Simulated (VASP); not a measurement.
# Be24NO in VASP: single point with PBE

Aim: the single point of Be24NO with PBE.

Program: VASP 6.6.1. These are calculated values, not measurements. Logs are shortened: lines on timing, memory, paths and dates and some standing lists are left out, and cuts for length are marked.

### 1 The cell of the first run

The cell holds a slab with vacuum, 26 atoms: a = 4.525 Å, b = 7.134 Å, c = 22.369 Å, α = 90.00°, β = 90.00°, γ = 90.00°.

### 2 Single point, PBE, collinear spin, ferromagnetic start

INCAR reads:

```
ALGO = Normal
DIPOL = 0.5 0.5 0.292
EDIFF = 1E-6
ENCUT = 520
GGA = PE
GGA_COMPAT = F
IDIPOL = 3
ISIF = 2
ISMEAR = 0
ISPIN = 2
KPAR = 4
LASPH = T
LCHARG = F
LDIPOL = T
LORBIT = 11
LREAL = F
LWAVE = F
MAGMOM = 0 0 0 0 0 0 0 0 0 0 0 0 0 0 0 0 0 0 0 0 0 0 0 0 1 0
NBANDS = 52
NELM = 200
NELMDL = -8
PREC = Accurate
SIGMA = 0.1
```

KPOINTS reads:

```
k-points
0
Gamma
  6 4 1
```

POSCAR reads:

```
Be24NO
1.0
    4.5254381411      0.0000000000      0.0000000000
    0.0000000000      7.1336190820      0.0000000000
    0.0000000000      0.0000000000     22.3685529248
Be N O
24 1 1
Direct
    0.0000000000      0.3750000000      0.1788224752
    0.0000000000      0.8750000000      0.1788224752
    0.5000000000      0.3750000000      0.1788224752
    0.5000000000      0.8750000000      0.1788224752
    0.2500000000      0.1250000000      0.2080237711
    0.2500000000      0.6250000000      0.2080237711
    0.7500000000      0.1250000000      0.2080237711
    0.7500000000      0.6250000000      0.2080237711
    0.2500000000      0.3750000000      0.2664263628
    0.2500000000      0.8750000000      0.2664263628
    0.7500000000      0.3750000000      0.2664263628
    0.7500000000      0.8750000000      0.2664263628
    0.0000000000      0.1250000000      0.2903069137
    0.0000000000      0.6250000000      0.2903069137
    0.5000000000      0.1250000000      0.2903069137
    0.5000000000      0.6250000000      0.2903069137
    0.0000000000      0.3750000000      0.3546814205
    0.0000000000      0.8750000000      0.3546814205
    0.5000000000      0.3750000000      0.3546814205
    0.5000000000      0.8750000000      0.3546814205
    0.2500000000      0.1250000000      0.3741213369
    0.2500000000      0.6250000000      0.3741213369
    0.7500000000      0.1250000000      0.3741213369
    0.7500000000      0.6250000000      0.3741213369
    0.7500000000      0.4583333333      0.4331327537
    0.8709652247      0.5792985580      0.4595090688
```

Potentials or basis: VASP PAW PBE potentials, release 64 (Be, N, O).

Command:

```
$ cat potpaw_PBE.64/Be/POTCAR potpaw_PBE.64/N/POTCAR potpaw_PBE.64/O/POTCAR > POTCAR
$ mpirun -np 4 vasp_std > vasp.out
```

OUTCAR:

```text
EDIFF = 1E-6
   ENCUT = 520
   GGA = PE
   ISIF = 2
   ISMEAR = 0
   ISPIN = 2
   LASPH = T
   LORBIT = 11
   LREAL = F
   NELM = 200
   NELMDL = -8
   PREC = Accurate

 ion  position               nearest neighbor table
   1  0.000  0.375  0.179-   5 2.21   6 2.21   7 2.21   8 2.21   9 2.26  11 2.26   3 2.26   3 2.26

   2  0.000  0.875  0.179-   5 2.21   6 2.21   7 2.21   8 2.21  10 2.26  12 2.26   4 2.26   4 2.26

   3  0.500  0.375  0.179-   5 2.21   6 2.21   7 2.21   8 2.21   9 2.26  11 2.26   1 2.26   1 2.26
[... 39 lines left out ...]
  23  0.750  0.125  0.374-  17 2.16  18 2.16  19 2.16  20 2.16  13 2.19  15 2.19  21 2.26  21 2.26

  24  0.750  0.625  0.374-  25 1.78  26 2.01  19 2.16  20 2.16  17 2.16  18 2.16  14 2.19  16 2.19
                            22 2.26  22 2.26
  25  0.750  0.458  0.433-  26 1.18  24 1.78
  26  0.871  0.579  0.460-  25 1.18  24 2.01

  LATTYP: Found a simple orthorhombic cell.
 ALAT       =     4.5254381411
 B/A-ratio  =     1.5763377732
 C/A-ratio  =     4.9428480132

  Lattice vectors:

 A1 = (   4.5254381411,   0.0000000000,   0.0000000000)
 A2 = (   0.0000000000,   7.1336190820,   0.0000000000)
 A3 = (   0.0000000000,   0.0000000000,  22.3685529248)

Analysis of symmetry for initial positions (statically):
=====================================================================
 Subroutine PRICEL returns:
 Original cell was already a primitive cell.

 Routine SETGRP: Setting up the symmetry group for a
 simple orthorhombic supercell.

 Subroutine GETGRP returns: Found  1 space group operations
 (whereof  1 operations were pure point group operations)
 out of a pool of  8 trial point group operations.

The static configuration has the point symmetry C_1 .

Analysis of symmetry for dynamics (positions and initial velocities):
=====================================================================
 Subroutine PRICEL returns:
 Original cell was already a primitive cell.

 Routine SETGRP: Setting up the symmetry group for a
 simple orthorhombic supercell.

 Subroutine GETGRP returns: Found  1 space group operations
 (whereof  1 operations were pure point group operations)
 out of a pool of  8 trial point group operations.

The dynamic configuration has the point symmetry C_1 .

Analysis of structural, dynamic, and magnetic symmetry:
=====================================================================
[... 195 lines left out ...]
  ---------------------------------------------------
  free energy    TOTEN  =       -95.19471767 eV

  energy without entropy =      -95.16480324  energy(sigma->0) =      -95.17976045

 E-fermi :  -1.5321     XC(G=0):  -3.8853

 val. band max:       -1.5699304894   @ k =   0.1667   0.0000   0.0000
 cond. band min:      -1.5159392215   @ k =   0.3333  -0.2500   0.0000
 fundamental gap:      0.0539912678
 Fermi energy:        -1.5320804823

 spin component 1

 k-point     1 :       0.0000    0.0000    0.0000
  band No.  band energies     occupation
      1     -27.6955      1.00000
      2     -13.9971      1.00000
      3     -11.8488      1.00000
      4     -10.5857      1.00000
      5      -9.7683      1.00000
      6      -9.6581      1.00000
[... 605 lines left out ...]
     40       2.9328      0.00000
     41       2.9500      0.00000
 Fermi energy:        -1.5320804823

 spin component 2

 k-point     1 :       0.0000    0.0000    0.0000
  band No.  band energies     occupation
      1     -27.6955      1.00000
      2     -13.9971      1.00000
      3     -11.8488      1.00000
      4     -10.5857      1.00000
      5      -9.7683      1.00000
      6      -9.6581      1.00000
[... 605 lines left out ...]
     40       2.9328      0.00000
     41       2.9500      0.00000
 [bands above 41 left out]

------------------------ aborting loop because EDIFF is reached ----------------------------------------

 vacuum level on the upper side and lower side of the slab       (xc-potential included)         0.298        -0.294

  FORCE on cell =-STRESS in cart. coord.  units (eV):
  Direction    XX          YY          ZZ          XY          YZ          ZX
  --------------------------------------------------------------------------------------
  -------------------------------------------------------------------------------------
  Total        1.6599794     -0.7180199      2.8526241      2.2836936      1.7488157      0.6651027
  in kB        3.6830266     -1.5930839      6.3291689      5.0668726      3.8801292      1.4756755
  external PRESSURE =       2.8063705 kB  Pullay stress =       0.0000000 kB

 VOLUME and BASIS-vectors are now :
 -----------------------------------------------------------------------------
  energy-cutoff  :      520.00
  volume of cell :      722.12
      direct lattice vectors                 reciprocal lattice vectors
     4.525438141  0.000000000  0.000000000     0.220973079  0.000000000  0.000000000
     0.000000000  7.133619082  0.000000000     0.000000000  0.140181300  0.000000000
     0.000000000  0.000000000 22.368552925     0.000000000  0.000000000  0.044705619

 POSITION                                       TOTAL-FORCE (eV/Angst)
 -----------------------------------------------------------------------------------
      0.00000      2.67511      4.00000         0.036405     -0.003971      0.525591
      0.00000      6.24192      4.00000         0.029217     -0.048491      0.435895
      2.26272      2.67511      4.00000        -0.039521     -0.039972      0.519955
      2.26272      6.24192      4.00000        -0.019295      0.122732      0.565983
      1.13136      0.89170      4.65319         0.003620      0.010981     -0.719602
      1.13136      4.45851      4.65319        -0.018288     -0.067787     -0.801291
[... 18 lines left out ...]
      3.39408      3.26958      9.68855        -3.452495     -4.436097     -2.146037
      3.94150      4.13250     10.27855         2.873651      4.044225      2.722083
 -----------------------------------------------------------------------------------
    total drift:                                0.000724      0.000121      0.000398

  FREE ENERGIE OF THE ION-ELECTRON SYSTEM (eV)
  ---------------------------------------------------
  free  energy   TOTEN  =       -95.1947176714 eV

  energy  without entropy=      -95.1648032376  energy(sigma->0) =      -95.17976045

 vacuum level on the upper side and lower side of the slab         3.536         2.929

 total charge

# of ion       s       p       d       tot
------------------------------------------
    1        0.409   0.607   0.000   1.017
    2        0.412   0.603   0.000   1.015
    3        0.408   0.607   0.000   1.015
    4        0.415   0.600   0.000   1.015
    5        0.422   0.739   0.000   1.160
    6        0.420   0.738   0.000   1.157
[... 18 lines left out ...]
   25        1.328   2.414   0.000   3.742
   26        1.613   3.492   0.000   5.105
--------------------------------------------------
tot         13.022  23.035   0.000  36.057

 magnetization (x)

# of ion       s       p       d       tot
------------------------------------------
    1        0.000   0.000   0.000   0.000
    2        0.000   0.000   0.000   0.000
    3        0.000   0.000   0.000   0.000
    4        0.000   0.000   0.000   0.000
    5       -0.000  -0.000   0.000  -0.000
    6       -0.000  -0.000   0.000  -0.000
[... 18 lines left out ...]
   25        0.000  -0.000   0.000  -0.000
   26        0.000   0.000   0.000   0.000
--------------------------------------------------
tot          0.000   0.000   0.000   0.000
```

OSZICAR:

```text
N       E                     dE             d eps       ncg     rms          rms(c)
DAV:   1     0.295498188635E+03    0.29550E+03   -0.19703E+04  2912   0.837E+02
DAV:   2    -0.645056839852E+02   -0.36000E+03   -0.34329E+03  4148   0.184E+02
DAV:   3    -0.101747703459E+03   -0.37242E+02   -0.35957E+02  3720   0.572E+01
[... 27 lines left out ...]
DAV:  31    -0.951947106631E+02   -0.26306E-05   -0.24344E-07  2628   0.120E-03    0.827E-04
DAV:  32    -0.951947131114E+02   -0.24483E-05   -0.13287E-07  2584   0.852E-04    0.456E-04
DAV:  33    -0.951947156908E+02   -0.25793E-05   -0.87758E-08  2620   0.664E-04    0.329E-04
DAV:  34    -0.951947170650E+02   -0.13743E-05   -0.41006E-08  2624   0.440E-04    0.147E-04
DAV:  35    -0.951947176714E+02   -0.60633E-06   -0.14279E-08  2392   0.278E-04
   1 F= -.95194718E+02 E0= -.95179760E+02  d E =-.299144E-01  mag=     0.0001
```

stdout:

```text
POSCAR found type information on POSCAR BeN O
 POSCAR found :  3 types and      26 ions
 scaLAPACK will be used
 -----------------------------------------------------------------------------
|                                                                             |
|                                                                             |
|     You have a (more or less) 'large supercell' and for larger cells it     |
|     might be more efficient to use real-space projection operators.         |
|     Therefore, try LREAL= Auto in the INCAR file.                           |
|     Mind: For very accurate calculation, you might also keep the            |
|     reciprocal projection scheme (i.e. LREAL=.FALSE.).                      |
|                                                                             |
 -----------------------------------------------------------------------------

 LDA part: xc-table for (Slater+PW92), standard interpolation
 POSCAR, INCAR and KPOINTS ok, starting setup
 FFT: planning ... GRIDC
 FFT: planning ... GRID_SOFT
 FFT: planning ... GRID
 WAVECAR not read
 entering main loop
```

Wall time 9.9 min (4 MPI ranks of Intel Xeon 6975P-C (Granite Rapids), shared host); peak memory 1.4 GiB.

What came out:

- Free energy: -95.1947 eV
- Largest force: 6.017 eV/Å
- Net moment: 0.00 μB per cell
- Valence electrons inside the program's atomic spheres: Be 1.02, 1.01, 1.16, 1.18, 1.17, 1.21, 1.22, 1.14, 1.10, 1.15, 1.08, 1.07, 1.19 (each value once); N 3.74; O 5.11

Forces in eV/Å, atoms in the order of the input:
```
Be   0.036 -0.004  0.526
Be   0.029 -0.048  0.436
Be  -0.040 -0.040  0.520
Be  -0.019  0.123  0.566
Be   0.004  0.011 -0.720
Be  -0.018 -0.068 -0.801
Be   0.003  0.034 -0.573
Be   0.004 -0.046 -0.716
Be   0.009  0.084 -0.030
Be   0.068 -0.040  0.184
Be  -0.032  0.016  0.016
Be  -0.044  0.097  0.016
Be   0.021  0.053  0.059
Be   0.053 -0.083  0.342
Be   0.022 -0.121  0.004
Be   0.029  0.029 -0.079
Be   0.349 -0.205 -0.172
Be   0.016  0.067 -0.100
Be  -0.197  0.284  0.103
Be  -0.123  0.057 -0.111
Be  -0.046  0.012  0.096
Be   0.310  0.211 -0.390
Be   0.173 -0.415  0.030
Be  -0.028  0.384  0.217
N   -3.452 -4.436 -2.146
O    2.874  4.044  2.722
```

Levels at points of the mesh, in eV from the Fermi level:
Spin up:
| k point | band 26 | band 27 | band 28 | band 29 | band 30 | band 31 | band 32 | band 33 | band 34 | band 35 |
| --- | --- | --- | --- | --- | --- | --- | --- | --- | --- | --- |
| (0.00, 0.00, 0.00) | -1.50 | -1.23 | -0.60 | -0.13 | -0.09 | 0.37 | 0.83 | 1.05 | 1.41 | 1.87 |
| (0.50, 0.00, 0.00) | -1.07 | -0.29 | -0.09 | 0.51 | 0.80 | 1.10 | 1.42 | 1.43 | 1.47 | 1.67 |
| (0.00, 0.50, 0.00) | -1.13 | -0.97 | -0.90 | -0.80 | -0.46 | 0.04 | 0.49 | 0.90 | 1.74 | 2.16 |
| (0.50, 0.50, 0.00) | -0.73 | -0.55 | -0.41 | -0.14 | 0.23 | 0.43 | 0.48 | 0.68 | 1.17 | 2.01 |
Spin down:
| k point | band 28 | band 29 | band 30 | band 31 | band 32 | band 33 |
| --- | --- | --- | --- | --- | --- | --- |
| (0.00, 0.00, 0.00) | -0.60 | -0.13 | -0.09 | 0.37 | 0.83 | 1.05 |
| (0.50, 0.00, 0.00) | -0.09 | 0.51 | 0.80 | 1.10 | 1.42 | 1.43 |
| (0.00, 0.50, 0.00) | -0.90 | -0.80 | -0.46 | 0.04 | 0.49 | 0.90 |
| (0.50, 0.50, 0.00) | -0.41 | -0.14 | 0.23 | 0.43 | 0.48 | 0.68 |

Caveat: the standard files for N, O and F lose accuracy on very short bonds.
